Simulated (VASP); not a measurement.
Set up this calculation in VASP 6.6.1, as the native input.

```
Task                   : single point
Functional             : PBE
Dispersion             : D3(BJ)
Potentials or basis    : VASP PAW PBE potentials, release 64 (Si, Ge_d)
Cutoff                 : 410 eV
k mesh                 : 9 × 9 × 1
Occupations            : gaussian, width 0.1 eV
Spin                   : no spin polarisation
Dipole correction      : yes
Further INCAR settings : ALGO = Normal; EDIFF = 1e-06; NBANDS = 26; NELMDL = -8
```

The structure of SiGe lies in POSCAR:

```
SiGe
1.0
    3.9206516688      0.0000000000      0.0000000000
   -1.9603258344      3.3953839446      0.0000000000
    0.0000000000      0.0000000000     18.6760188852
Si Ge
2 2
Direct
    0.3333333333      0.6666666667      0.2724354411
    1.0000000000      0.0000000000      0.4913262801
    0.6666666667      0.3333333333      0.2409507094
    0.6666666667      0.3333333333      0.4598415484
```

This cell differs from its parent crystal: layers slid over each other.

These files were run (other wordings do the same):

INCAR

```
ALGO = Normal ; DIPOL = 0.5 0.5 0.366
EDIFF = 1E-6 ; ENCUT = 410
GGA = PE ; GGA_COMPAT = F
IDIPOL = 3 ; ISIF = 2
ISMEAR = 0 ; IVDW = 12
LASPH = T ; LCHARG = T
LDIPOL = T ; LELF = T
LREAL = F ; LVACPOTAV = T
LVHAR = T ; LWAVE = F
NBANDS = 26 ; NELM = 120
NELMDL = -8 ; PREC = Accurate
SIGMA = 0.1
```

KPOINTS

```
k-points
0
Gamma
  9 9 1
```

Potentials or basis: VASP PAW PBE potentials, release 64 (Si, Ge_d).

Run with:

```bash
$ cat potpaw_PBE.64/Si/POTCAR potpaw_PBE.64/Ge_d/POTCAR > POTCAR
$ mpirun -np 1 vasp_std > vasp.out
```

It gave:

| Quantity | Value |
| --- | --- |
| Largest force | 0.234 eV/Å |
| Band gap on the k mesh | 0.16 eV |
| Dispersion energy per atom | -0.237 eV |

Caveat: the cell differs from its parent crystal (layers slid over each other); semilocal functionals underestimate gaps, and a narrow one can read as zero.

It took 2.8 min on 1 thread of Intel Xeon 8481C, with other jobs on the host, peak memory 0.32 GiB.
